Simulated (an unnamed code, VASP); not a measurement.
**Two plane-wave programs on CaSn3N2**

```
Ca Sn N
1.0
     6.33146    0.00000    0.00000
    -3.16573    5.48320    0.00000
     0.00000    0.00000    3.41132
Ca Sn N
1 3 2
Direct
  0.00000 0.00000 0.50000
  0.00000 0.50000 0.00000
  0.50000 0.00000 0.00000
  0.50000 0.50000 0.00000
  0.33333 0.66667 0.50000
  0.66667 0.33333 0.50000
```

Change from the starting cell: species swapped into the ScB2Ir3 type (P6/mmm, No. 191).

Alike in both runs: functional PBE; k mesh 6 × 6 × 12; occupations gaussian, width 0.1 eV; no spin polarisation.

The unnamed code relaxed the structure, and its values are those at the end. VASP's run is a single point on that final structure, the one shown.

```csv
,VASP,unnamed code
version,VASP 6.6.1,unnamed code
potentials or method,"VASP PAW PBE potentials, release 64 (Ca_sv, Sn_d, N)","scalar-relativistic, plane waves, PAW"
plane-wave cutoff (eV),520,420
valence electrons in the cell,62,62
```

```tsv
	VASP	unnamed code	unnamed code less VASP
gap on the k mesh at the Fermi level (eV)	none	none	-
pressure (GPa)	0.0	0.0	-0.02
```

A gap of «none» marks a metal or a gap that the smearing closes.

Cost of the runs:

- unnamed code: 44 s of wall time on 1 thread of an Arm Neoverse V2, started by `dft run input.yaml --threads 1 --pin off --max-ram 2560MiB --backend cpu --events-out ev --progress --plain --runs-dir out`.

Each run was timed once on a host shared with other jobs, which can slow it. The unnamed code's time covers its whole relaxation, of 4 steps. The unnamed code was a development build. These times show the scale of the cost.
